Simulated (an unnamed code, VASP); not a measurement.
Na: VASP beside the unnamed code

Contents of INCAR:

```
SYSTEM = Na
  ALGO = Normal
  EDIFF = 1E-6
  ENCUT = 520
  GGA = CA
  ISIF = 2
  ISMEAR = -1
  LASPH = .True.
  LCHARG = .False.
  LREAL = .False.
  LWAVE = .False.
  NBANDS = 22
  NELM = 60
  PREC = Accurate
  SIGMA = 0.1
```

Contents of KPOINTS:

```
k-points
0
Gamma
  11 11 3
  0 0 0
```

Contents of POSCAR:

```
Na
1.0
    3.5759668109      0.0000000000      0.0000000000
   -1.7879834055      3.0968781013      0.0000000000
    0.0000000000      0.0000000000     11.6082462497
Na
4
Direct
    0.0000000000      0.0000000000      0.0000000000
    0.0000000000      0.0000000000      0.5000000000
    0.3333333333      0.6666666667      0.2500000000
    0.6666666667      0.3333333333      0.7500000000
```

Input for the unnamed code:

```yaml
crystal:
  lattice:
    - [3.5759668109, 0.0, 0.0]
    - [-1.7879834055, 3.0968781013, 0.0]
    - [0.0, 0.0, 11.6082462497]
  atoms:
    - { symbol: Na, position: [0.0, 0.0, 0.0] }
    - { symbol: Na, position: [0.0, 0.0, 0.5] }
    - { symbol: Na, position: [0.3333333333, 0.6666666667, 0.25] }
    - { symbol: Na, position: [0.6666666667, 0.3333333333, 0.75] }
hamiltonian:
  xc: lda
  pseudopotentials:
    kind: paw
    paw:
      Na: "pseudopotentials/Na.paw"
basis:
  ecutwfc: 420
  fft_grid_basis: typed
kpoints:
  mp_grid: { grid: [11, 11, 3], shift: [0, 0, 0] }
magnetization:
  spin_polarized: false
scf:
  occupations: { method: fermi_dirac, width: 0.1 }
  lower_state_search: "off"
output:
  stress: true
  write_density: true
  write_potential: true
  elf: true
  volumetric_format: npy
```

Alike in both runs: task single point; functional LDA; k mesh 11 × 11 × 3; occupations fermi-dirac, width 0.1 eV; no spin polarisation.

|  | VASP | unnamed code |
| --- | --- | --- |
| version | VASP 6.6.1 | unnamed code |
| potentials or method | VASP PAW LDA potentials, release 64 (Na_pv) | plane waves (420 eV) with PAW, scalar-relativistic |
| plane-wave cutoff (eV) | 520 | 420 |
| valence electrons in the cell | 28 | 36 |

|  | VASP | unnamed code | unnamed code less VASP |
| --- | --- | --- | --- |
| pressure (GPa) | 0.4 | 0.4 | +0.01 |
| traceless stress, the component that is largest in VASP (GPa) | 0.19 | 0.19 | -0.001 |

The unnamed code warns that its potentials were made for another functional, while VASP's fit it. LDA's correlation is that of Perdew and Zunger in VASP and of Perdew and Wang (1992) in the unnamed code. VASP's potentials hold 28 valence electrons a cell and the unnamed code's 36, so a difference there can come from the potentials and not from the codes.

How long it took:

|  | VASP | unnamed code |
| --- | --- | --- |
| wall time | not given | 2 s |
| run on | 1 core | 2 threads |
| processor | Intel Xeon 8259CL | Arm Neoverse V2 |
| launch command | `mpirun -np 1 vasp_std > vasp.out` | not recorded |

Each run was timed once on a host shared with other jobs, which can slow it. A run may also have computed things that aren't shown. The unnamed code was a development build.
